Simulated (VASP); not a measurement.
# As in VASP: single point with PBE+D3(BJ)

Aim: the single point of As with PBE+D3(BJ).

All numbers are computed with VASP 6.6.1; they aren't measurements. Logs are shortened: lines on timing, memory, paths and dates and some standing lists are left out, and cuts for length are marked.

### 1 The cell of the first run

The cell holds a sheet with vacuum, 2 atoms: a = 3.571 Å, b = 3.571 Å, c = 26.600 Å, α = 90.00°, β = 90.00°, γ = 120.00°.

### 2 Single point, PBE+D3(BJ)

The input, INCAR:

```
SYSTEM = As
ALGO = Normal
DIPOL = 0.5 0.5 0.289
EDIFF = 1E-6
ENCUT = 400
GGA = PE
GGA_COMPAT = .False.
IDIPOL = 3
ISIF = 2
ISMEAR = 0
IVDW = 12
LASPH = .True.
LCHARG = .False.
LDIPOL = .True.
LREAL = .False.
LWAVE = .False.
NBANDS = 12
NELM = 120
NELMDL = -8
PREC = Accurate
SIGMA = 0.03
```

The input, KPOINTS:

```
k-points
0
Gamma
  12 12 1
  0 0 0
```

The input, POSCAR:

```
As
1.0
    3.5708954754      0.0000000000      0.0000000000
   -1.7854477377      3.0924861959      0.0000000000
    0.0000000000      0.0000000000     26.6000000028
As
2
Direct
    0.3333333333      0.6666666667      0.2631908320
    0.6666666667      0.3333333333      0.3157565363
```

Potentials or basis: VASP PAW PBE potentials, release 64 (As).

The run is started by

```bash
$ cat potpaw_PBE.64/As/POTCAR > POTCAR
$ mpirun -np 1 vasp_std > vasp.out
```

OUTCAR:

```text
SYSTEM = As
   EDIFF = 1E-6
   ENCUT = 400
   GGA = PE
   ISIF = 2
   ISMEAR = 0
   IVDW = 12
   LASPH = .True.
   LREAL = .False.
   NELM = 120
   NELMDL = -8
   PREC = Accurate
 IVDW          = 12

 ion  position               nearest neighbor table
   1  0.333  0.667  0.263-   2 2.49   2 2.49   2 2.49
   2  0.667  0.333  0.316-   1 2.49   1 2.49   1 2.49

  LATTYP: Found a hexagonal cell.
 ALAT       =     3.5708954754
 C/A-ratio  =     7.4491119065

  Lattice vectors:

 A1 = (   3.5708954754,   0.0000000000,   0.0000000000)
 A2 = (  -1.7854477377,   3.0924861959,   0.0000000000)
 A3 = (   0.0000000000,   0.0000000000,  26.6000000028)

Analysis of symmetry for initial positions (statically):
=====================================================================
 Subroutine PRICEL returns:
 Original cell was already a primitive cell.

 Routine SETGRP: Setting up the symmetry group for a
 hexagonal supercell.

 Subroutine GETGRP returns: Found 12 space group operations
 (whereof  6 operations were pure point group operations)
 out of a pool of 24 trial point group operations.

The static configuration has the point symmetry C_3v.
 The point group associated with its full space group is D_3d.

Analysis of symmetry for dynamics (positions and initial velocities):
=====================================================================
 Subroutine PRICEL returns:
 Original cell was already a primitive cell.

 Routine SETGRP: Setting up the symmetry group for a
 hexagonal supercell.

 Subroutine GETGRP returns: Found 12 space group operations
 (whereof  6 operations were pure point group operations)
 out of a pool of 24 trial point group operations.

The dynamic configuration has the point symmetry C_3v.
 The point group associated with its full space group is D_3d.

 Subroutine INISYM returns: Found 12 space group operations
 (whereof  6 operations are pure point group operations),
 and found     1 'primitive' translations

----------------------------------------------------------------------------------------

                                     Primitive cell

  volume of cell :     293.7423

  direct lattice vectors                    reciprocal lattice vectors
     3.570895475  0.000000000  0.000000000     0.280041801  0.161682209  0.000000000
    -1.785447738  3.092486196  0.000000000     0.000000000  0.323364418  0.000000000
     0.000000000  0.000000000 26.600000003     0.000000000  0.000000000  0.037593985

  length of vectors
     3.570895475  3.570895475 26.600000003     0.323364418  0.323364418  0.037593985

  position of ions in fractional coordinates (direct lattice)
     0.333333333  0.666666667  0.263190832
     0.666666667  0.333333333  0.315756536

  ion indices of the primitive-cell ions
   primitive index   ion index
                 1           1
                 2           2

----------------------------------------------------------------------------------------

 KPOINTS: k-points

Automatic generation of k-mesh.
 Grid dimensions read from file:
 generate k-points for:   12   12    1

 Generating k-lattice:

  Cartesian coordinates                     Fractional coordinates (reciprocal lattice)
     0.023336817  0.013473517  0.000000000     0.083333333  0.000000000  0.000000000
     0.000000000  0.026947035  0.000000000     0.000000000  0.083333333  0.000000000
     0.000000000  0.000000000  0.037593985     0.000000000  0.000000000  1.000000000

  Length of vectors
     0.026947035  0.026947035  0.037593985

  Shift w.r.t. Gamma in fractional coordinates (k-lattice)
     0.000000000  0.000000000  0.000000000

 Subroutine IBZKPT returns following result:
 ===========================================

 Found     19 irreducible k-points:

 Following reciprocal coordinates:
            Coordinates               Weight
  0.000000  0.000000  0.000000      1.000000
  0.083333  0.000000  0.000000      6.000000
  0.166667 -0.000000  0.000000      6.000000
  0.250000  0.000000  0.000000      6.000000
  0.333333  0.000000  0.000000      6.000000
  0.416667  0.000000  0.000000      6.000000
[... 11 lines left out ...]
  0.333333  0.250000  0.000000     12.000000
  0.333333  0.333333  0.000000      2.000000
   k-points           NKPTS =     19   k-points in BZ     NKDIM =     19   number of bands    NBANDS=     12
   number of dos      NEDOS =    301   number of ions     NIONS =      2
   total plane-waves  NPLWV = 103680
   dimension x,y,z NGX =    24 NGY =   24 NGZ =  180
   dimension x,y,z NGXF=    48 NGYF=   48 NGZF=  360
   ions per type =               2
   NGX,Y,Z   is equivalent  to a cutoff of  11.17, 11.17, 11.25 a.u.
   NGXF,Y,Z  is equivalent  to a cutoff of  22.35, 22.35, 22.50 a.u.
 SYSTEM =  As
   PREC   = accura    normal or accurate (medium, high low for compatibility)
   ISTART =      0    job   : 0-new  1-cont  2-samecut
   ICHARG =      2    charge: 1-file 2-atom 10-const
   ISPIN  =      1    spin polarized calculation?
   LNONCOLLINEAR =      F non collinear calculations
   LSORBIT =      F    spin-orbit coupling
   LASPH  =      T    aspherical Exc in radial PAW
   ENCUT  =  400.0 eV  29.40 Ry    5.42 a.u.   5.82  5.82 43.38*2*pi/ulx,y,z
   NELM   =    120;   NELMIN=  2; NELMDL= -8     # of ELM steps
   EDIFF  = 0.1E-05   stopping-criterion for ELM
   LREAL  =      F    real-space projection
   EDIFFG = 0.1E-04   stopping-criterion for IOM
   NSW    =      0    number of steps for IOM
   IBRION =     -1    ionic relax: 0-MD 1-quasi-New 2-CG
   NFREE  =      0    steps in history (QN), initial steepest desc. (CG)
   ISIF   =      2    stress and relaxation
   ISYM   =      2    0-nonsym 1-usesym 2-fastsym
   POTIM  = 0.5000    time-step for ionic-motion
   TEBEG  =    0.0;   TEEND  =   0.0 temperature during run
   PSTRESS=    0.0 pullay stress
   NELECT =      10.0000    total number of electrons
   NUPDOWN=      -1.0000    fix difference up-down
   EMIN   =  10.00;   EMAX   =-10.00  energy-range for DOS
   EFERMI =   0.00;   METHOD = LEGACY
   ISMEAR =     0;   SIGMA  =   0.03  broadening in eV -4-tet -1-fermi 0-gaus
   EFERMI_NEDOS =   21; number of points for ismear=-14 and -15
   IALGO  =     38    algorithm
   IMIX   =      4    mixing-type and parameters
     AMIX     =   0.40;   BMIX     =  1.00
     AMIX_MAG =   1.60;   BMIX_MAG =  1.00
  volume/ion in A,a.u.               =     146.87       991.14
  Fermi-wavevector in a.u.,A,eV,Ry     =   0.530582  1.002655  3.830277  0.281517
  Thomas-Fermi vector in A             =   1.553210
   LORBIT       =      0    0 simple, 1 ext, 2 COOP (PROOUT), +10 PAW based schemes
   GGA     = PE    functional components
   LHFCALC =     F    Hartree Fock is set to
   AEXX    =    0.0000 exact exchange contribution
   IVDW    =    12    specifies the selected vdW correction
   LEPSILON=     F    determine dielectric tensor
   LRPA    =     F    only Hartree local field effects (RPA)
 non-spin polarized calculation
 Gauss-broadening in eV      SIGMA  =   0.03
  energy-cutoff  :      400.00
  volume of cell :      293.74
 maximum number of plane-waves:      5380
 NGX is ok and might be reduce to    24

 dipolmoment           0.000000      0.000000     -0.000005 electrons x Angstroem

 number of electron      10.0000000 magnetization

 dipolmoment           0.000000      0.000000      0.000000 electrons x Angstroem

 Free energy of the ion-electron system (eV)
  ---------------------------------------------------
  ext. energy  EPLUGINS =         0.00000000
  ---------------------------------------------------
  free energy    TOTEN  =        -9.32823578 eV

  energy without entropy =       -9.32823578  energy(sigma->0) =       -9.32823578

 E-fermi :  -3.6550     XC(G=0):  -1.9859

 val. band max:       -3.8443032155   @ k =   0.0000   0.0000   0.0000
 cond. band min:      -2.2958161719   @ k =   0.3333   0.0000   0.0000
 fundamental gap:      1.5484870436
 Fermi energy:        -3.6550154272

 k-point     1 :       0.0000    0.0000    0.0000
  band No.  band energies     occupation
      1     -17.5281      2.00000
      2     -11.1285      2.00000
      3      -4.5395      2.00000
      4      -3.8443      2.00000
      5      -3.8443      2.00000
      6      -1.8090      0.00000
      7      -0.3275      0.00000
      8      -0.3275      0.00000
      9       0.9148      0.00000
     10       1.1717      0.00000
     11       1.6022      0.00000
     12       1.9050      0.00000

 k-point     2 :       0.0833    0.0000    0.0000
  band No.  band energies     occupation
      1     -17.4334      2.00000
      2     -11.1095      2.00000
      3      -4.7608      2.00000
      4      -4.4907      2.00000
      5      -4.0591      2.00000
      6      -1.2059      0.00000
      7      -0.4274      0.00000
      8      -0.1105      0.00000
      9       1.0552      0.00000
     10       1.2844      0.00000
     11       1.7113      0.00000
     12       2.0177      0.00000

 k-point     3 :       0.1667   -0.0000    0.0000
  band No.  band energies     occupation
      1     -17.1521      2.00000
      2     -11.1001      2.00000
      3      -6.1305      2.00000
      4      -4.5333      2.00000
      5      -4.3812      2.00000
      6      -1.5926      0.00000
      7       0.2811      0.00000
      8       0.3100      0.00000
      9       1.4009      0.00000
     10       1.6361      0.00000
     11       2.0356      0.00000
     12       2.3441      0.00000
[... 211 lines left out ...]
 k-point    18 :       0.3333    0.2500    0.0000
  band No.  band energies     occupation
      1     -14.5243      2.00000
      2     -13.2722      2.00000
      3      -8.1243      2.00000
      4      -6.4185      2.00000
      5      -5.4891      2.00000
      6      -1.7055      0.00000
      7       0.1951      0.00000
      8       0.8232      0.00000
      9       3.8921      0.00000
     10       4.4760      0.00000
     11       4.6946      0.00000
     12       5.2272      0.00000

 k-point    19 :       0.3333    0.3333    0.0000
  band No.  band energies     occupation
      1     -13.8806      2.00000
      2     -13.8806      2.00000
      3      -8.3641      2.00000
      4      -5.9327      2.00000
      5      -5.9327      2.00000
      6      -1.9603      0.00000
      7       0.6905      0.00000
      8       0.6905      0.00000
      9       4.1904      0.00000
     10       5.1260      0.00000
     11       5.1260      0.00000
     12       5.9012      0.00000

------------------------ aborting loop because EDIFF is reached ----------------------------------------

 vacuum level on the upper side and lower side of the slab       (xc-potential included)        -0.008        -0.008

 Edisp (eV)   -0.42372

 E8    (eV) :    -0.1923

  FORCE on cell =-STRESS in cart. coord.  units (eV):
  Direction    XX          YY          ZZ          XY          YZ          ZX
  --------------------------------------------------------------------------------------
  -------------------------------------------------------------------------------------
  Total       0.07151     0.07151     0.11801    -0.00000     0.00000     0.00000
  in kB       0.39005     0.39005     0.64368    -0.00000     0.00000     0.00000
  external pressure =        0.47 kB  Pullay stress =        0.00 kB

 VOLUME and BASIS-vectors are now :
 -----------------------------------------------------------------------------
  energy-cutoff  :      400.00
  volume of cell :      293.74
      direct lattice vectors                 reciprocal lattice vectors
     3.570895475  0.000000000  0.000000000     0.280041801  0.161682209  0.000000000
    -1.785447738  3.092486196  0.000000000     0.000000000  0.323364418  0.000000000
     0.000000000  0.000000000 26.600000003     0.000000000  0.000000000  0.037593985

 POSITION                                       TOTAL-FORCE (eV/Angst)
 -----------------------------------------------------------------------------------
     -0.00000      2.06166      7.00088        -0.000000      0.000000     -0.089797
      1.78545      1.03083      8.39912         0.000000     -0.000000      0.089797
 -----------------------------------------------------------------------------------
    total drift:                                0.000000     -0.000000      0.000002

  FREE ENERGIE OF THE ION-ELECTRON SYSTEM (eV)
  ---------------------------------------------------
  free  energy   TOTEN  =        -9.7519606668 eV

  energy  without entropy=       -9.7519606668  energy(sigma->0) =       -9.75196067

 vacuum level on the upper side and lower side of the slab         1.430         1.429
```

Wall time 66 s (1 thread of Intel Xeon 8481C, shared host); peak memory 0.31 GiB.

What came out:

- Free energy: -9.7520 eV
- Largest force: 0.090 eV/Å
- Band gap on the k mesh: 1.55 eV (least direct gap 2.04 eV)
- Dispersion energy per atom: -0.212 eV

Forces on the atoms (eV/Å):
```
As   0.000  0.000 -0.090
As   0.000  0.000  0.090
```
